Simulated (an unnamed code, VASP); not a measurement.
Two plane-wave programs on Hg

Contents of POSCAR:

```
Hg
1.0
    3.0870496908      0.0000000000      0.0000000000
    0.0000000000      3.0870496908      0.0000000000
    0.0000000000      0.0000000000      3.0870496908
Hg
1
Direct
    0.0000000000      0.0000000000      0.0000000000
```

Contents of INCAR.step1:

```
PREC     = Accurate       # precision mode
ENCUT    = 520            # plane-wave cutoff, eV
ISMEAR   = -1             # smearing method
SIGMA    = 0.1            # smearing width, eV
LREAL    = F              # projectors in reciprocal space
LASPH    = T              # aspherical terms in the spheres
NELM     = 60             # most SCF steps
NBANDS   = 12             # bands
GGA      = PE             # functional
ALGO     = Normal         # electronic algorithm
EDIFF    = 1E-4           # SCF threshold, eV
LWAVE    = T              # write WAVECAR
LCHARG   = F              # write CHGCAR
```

INCAR.step2

```
PREC     = Accurate       # precision mode
ENCUT    = 520            # plane-wave cutoff, eV
EDIFF    = 1E-6           # SCF threshold, eV
ISMEAR   = -1             # smearing method
SIGMA    = 0.1            # smearing width, eV
LREAL    = F              # projectors in reciprocal space
LASPH    = T              # aspherical terms in the spheres
NELM     = 60             # most SCF steps
ALGO     = Normal         # electronic algorithm
ISIF     = 2              # what is computed and relaxed
LWAVE    = F              # write WAVECAR
LCHARG   = T              # write CHGCAR
METAGGA  = R2SCAN         # meta-GGA
LMIXTAU  = T            
LELF     = T              # ELF
LVHAR    = T            
NBANDS   = 12             # bands
ISTART   = 1
```

Contents of KPOINTS:

```
Automatic mesh
0
Gamma
  12 12 12
```

Input for the unnamed code:

```yaml
crystal:
  lattice:
    - [3.0870496908, 0.0, 0.0]
    - [0.0, 3.0870496908, 0.0]
    - [0.0, 0.0, 3.0870496908]
  atoms:
    - { symbol: Hg, position: [0.0, 0.0, 0.0] }
hamiltonian:
  xc: r2scan
  pseudopotentials:
    kind: paw
    paw:
      Hg: "pseudopotentials/Hg.paw"
basis:
  ecutwfc: 500
  fft_grid_basis: typed
kpoints:
  mp_grid: { grid: [12, 12, 12], shift: [0, 0, 0] }
magnetization:
  spin_polarized: false
scf:
  occupations: { method: fermi_dirac, width: 0.1 }
  lower_state_search: "off"
output:
  stress: true
```

Alike in both runs: task single point; functional r2SCAN; k mesh 12 × 12 × 12; occupations fermi-dirac, width 0.1 eV; no spin polarisation.

```csv
,VASP,unnamed code
version,VASP 6.6.1,unnamed code
potentials or method,"VASP PAW PBE potentials, release 64 (Hg)","plane waves (500 eV) with PAW, scalar-relativistic"
plane-wave cutoff (eV),520,500
valence electrons in the cell,12,20
```

|  | VASP | unnamed code | unnamed code less VASP |
| --- | --- | --- | --- |
| pressure (GPa) | -1.2 | -1.5 | -0.25 |

VASP's potentials were made for PBE, not for r2SCAN. VASP's potentials hold 12 valence electrons a cell and the unnamed code's 20, so a difference there can come from the potentials and not from the codes.

Spin-orbit coupling is off throughout.

Run times:

- unnamed code: 4.7 s of wall time on 1 thread of an Intel Xeon Platinum 8259CL (Skylake/Cascade Lake), started by `dft run input.yaml --threads 1 --pin off --max-ram 3584MiB --backend cpu --events-out ev --progress --plain --runs-dir out`.

Each time is that of a single run on a host shared with other jobs, which can slow it. A run may also have computed things that aren't shown. The unnamed code was a development build.
